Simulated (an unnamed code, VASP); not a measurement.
## Two plane-wave programs on MgSn2O3

```
Mg Sn O
1.0
     3.51591    0.00000    0.00000
     0.00000    3.51591    0.00000
     0.00000    0.00000    9.02344
Mg Sn O
1 2 3
Direct
  0.00000 0.00000 0.50000
  0.00000 0.50000 0.14151
  0.50000 0.00000 0.85849
  0.50000 0.50000 0.00000
  0.00000 0.00000 0.00000
  0.50000 0.50000 0.50000
```

Change from the starting cell: species swapped into the Li3MnAs2 type (P-4m2, No. 115).

Alike in both runs: task relaxation of cell and atoms; functional PBE; k mesh 6 × 6 × 2; occupations gaussian, width 0.1 eV; no spin polarisation.

```csv
,VASP,unnamed code
version,VASP 6.6.1,unnamed code
potentials or method,"VASP PAW PBE potentials, release 64 (Mg, Sn_d, O)","scalar-relativistic, plane waves, PAW"
plane-wave cutoff (eV),600,420
valence electrons in the cell,48,56
```

```tsv
	VASP	unnamed code	unnamed code less VASP
gap on the k mesh at the Fermi level, each at its own relaxed structure (eV)	0.84	0.86	+0.021
relaxed volume (Å³/atom)	18.60	18.59	-0.013
relaxed length of the cell vector where the two differ most in proportion (Å)	9.033	9.023	-0.0098
```

VASP's potentials hold 48 valence electrons a cell and the unnamed code's 56, so a difference there can come from the potentials and not from the codes.

Time and hardware:

|  | VASP | unnamed code |
| --- | --- | --- |
| wall time | not given | 16 s |
| run on | 1 core | 1 thread |
| processor | AMD EPYC 9R45 (Zen 5) | Arm Neoverse V1 |
| launch command | `mpirun -np 1 vasp_std > vasp.out` | `dft run input.yaml --threads 1 --pin off --max-ram 2560MiB --backend cpu --events-out ev --progress --plain --runs-dir out` |

Each run was timed once on a shared host, so it is rough. The unnamed code's time covers its whole relaxation, of 2 steps. The unnamed code was a development build. These times show the scale of the cost.
